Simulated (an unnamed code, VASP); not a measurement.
**One calculation of Sc, two programs**

File INCAR:

```
SYSTEM = Sc
  ALGO = Fast
  EDIFF = 1E-6
  EDIFFG = -0.01
  ENCUT = 600
  GGA = PE
  IBRION = 2
  ISIF = 3
  ISMEAR = 0
  LASPH = .True.
  LCHARG = .False.
  LREAL = .False.
  LWAVE = .False.
  NELM = 60
  NSW = 100
  PREC = Accurate
  SIGMA = 0.1
```

The input KPOINTS:

```
k-points
0
Gamma
  21 21 12
  0 0 0
```

POSCAR

```
Sc
1.0
    3.3269538122      0.0000000000      0.0000000000
   -1.6634769061      2.8812265186      0.0000000000
    0.0000000000      0.0000000000      5.1252486003
Sc
2
Direct
    0.3333333333      0.6666666667      0.2500000000
    0.6666666667      0.3333333333      0.7500000000
```

Input for the unnamed code:

```yaml
crystal:
  lattice:
    - [3.3269538122, 0.0, 0.0]
    - [-1.6634769061, 2.8812265186, 0.0]
    - [0.0, 0.0, 5.1252486003]
  atoms:
    - { symbol: Sc, position: [0.3333333333, 0.6666666667, 0.25] }
    - { symbol: Sc, position: [0.6666666667, 0.3333333333, 0.75] }
basis:
  ecutwfc: 420
kpoints:
  mp_grid: { grid: [21, 21, 12] }
hamiltonian:
  xc: pbe
scf:
  occupations: { method: gaussian, width: 0.1 }
output:
  forces: true
  stress: true
  eigenvalues: true
relax:
  adjacent_minimum: "off"
  f_tol: 0.01
  max_steps: 80
  cell: { stress_tol: 0.05 }
```

Alike in both runs: task relaxation of cell and atoms; functional PBE; k mesh 21 × 21 × 12; occupations gaussian, width 0.1 eV; no spin polarisation.

```csv
,VASP,unnamed code
version,VASP 6.6.1,unnamed code
potentials or method,"VASP PAW PBE potentials, release 64 (Sc_sv)","scalar-relativistic, plane waves, PAW"
plane-wave cutoff (eV),600,420
valence electrons in the cell,22,22
```

VASP gave:

| Property | Result |
| --- | --- |
| gap on the k mesh at the Fermi level, each at its own relaxed structure (eV) | none |
| relaxed volume (Å³/atom) | 24.67 |
| relaxed length of the cell vector where the two differ most in proportion (Å) | 5.165 |

What did the unnamed code give for the same quantities?

gap on the k mesh at the Fermi level, each at its own relaxed structure (eV): none; relaxed volume (Å³/atom): 24.63; relaxed length of the cell vector where the two differ most in proportion (Å): 5.162.

A gap of «none» marks a metal or a gap that the smearing closes.
